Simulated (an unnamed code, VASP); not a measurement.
## One calculation of BiP2, two programs

```xyz
6
Lattice="4.9525 0.0000 0.0000 0.0000 5.4568 0.0000 0.0000 0.0000 6.8491" Properties=species:S:1:pos:R:3 pbc="T T T"
Bi    3.7144    0.0000    2.3906
Bi    1.2381    0.0000    4.4585
P     3.7144    1.6451    0.1864
P     3.7144    3.8117    0.1864
P     1.2381    1.6451    6.6627
P     1.2381    3.8117    6.6627
```

Alike in both runs: functional PBE; k mesh 8 × 8 × 6; occupations gaussian, width 0.1 eV; no spin polarisation.

The unnamed code relaxed the structure, and its values are those at the end. VASP's run is a single point on that final structure, the one shown.

```csv
,VASP,unnamed code
version,VASP 6.6.1,unnamed code
potentials or method,"VASP PAW PBE potentials, release 64 (Bi_d, P)","scalar-relativistic, plane waves, PAW"
plane-wave cutoff (eV),520,420
valence electrons in the cell,50,50
```

The unnamed code gave:

```
gap on the k mesh at the Fermi level (eV) : none
pressure (GPa)                            : 0.0
rms of the force components (eV/Å)        : 0.001
```

Estimate VASP's values.

gap on the k mesh at the Fermi level (eV): none; pressure (GPa): -0.1; rms of the force components (eV/Å): 0.020.

A gap of «none» marks a metal or a gap that the smearing closes. With one functional, cell and mesh, what is left measures potentials, basis and numerics.

Spin-orbit coupling is off throughout.

How long it took:

- unnamed code: 6.0 min of wall time on 1 thread of an Arm Neoverse V1, started by `dft run input.yaml --threads 1 --pin off --max-ram 2560MiB --backend cpu --events-out ev --progress --plain --runs-dir out`.

Each run was timed once on a host shared with other jobs, which can slow it. The unnamed code's time covers its whole relaxation, of 8 steps. The unnamed code was a development build.
